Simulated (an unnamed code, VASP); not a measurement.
# One calculation of KMgF3, two programs

```xyz
5
Lattice="5.1332 -0.1953 0.3183 1.0416 2.8685 -0.2320 -2.0703 -0.3700 5.6126" Properties=species:S:1:pos:R:3 pbc="T T T"
K     2.1636    2.1896   -0.1418
Mg    3.2628    2.1068    3.2056
F     1.4608   -0.3414    5.1119
F     3.9239    0.2822    3.7648
F     2.0116    0.8454    2.2281
```

Alike in both runs: functional PBE; k mesh 4 × 6 × 4; occupations gaussian, width 0.1 eV; no spin polarisation.

The unnamed code relaxed the structure, and its values are those at the end. VASP's run is a single point on that final structure, the one shown.

|  | VASP | unnamed code |
| --- | --- | --- |
| version | VASP 6.6.1 | unnamed code |
| potentials or method | VASP PAW PBE potentials, release 64 (K_sv, Mg, F) | scalar-relativistic, plane waves, PAW |
| plane-wave cutoff (eV) | 520 | 420 |
| valence electrons in the cell | 32 | 40 |

The unnamed code gave:

```
gap on the k mesh at the Fermi level (eV) : 5.45
least direct gap on the mesh (eV)         : 5.47
pressure (GPa)                            : 0.1
rms of the force components (eV/Å)        : 0.008
```

Task: What did VASP give for the same quantities?

Result: gap on the k mesh at the Fermi level (eV): 5.41; least direct gap on the mesh (eV): 5.43; pressure (GPa): -0.2; rms of the force components (eV/Å): 0.012.

VASP's potentials hold 32 valence electrons a cell and the unnamed code's 40, so a difference there can come from the potentials and not from the codes.

Run times:

|  | unnamed code | VASP |
| --- | --- | --- |
| wall time | 252 s | not given |
| run on | 1 thread | 1 core |
| processor | Arm Neoverse V2 | Intel Xeon Platinum 8259CL (Skylake/Cascade Lake) |
| launch command | `dft run input.yaml --threads 1 --pin off --max-ram 2560MiB --backend cpu --events-out ev --progress --plain --runs-dir out` | `mpirun -np 1 vasp_std > vasp.out` |

Each time is that of a single run on a host shared with other jobs, which can slow it. The unnamed code's time covers its whole relaxation, of 25 steps. The unnamed code was a development build.
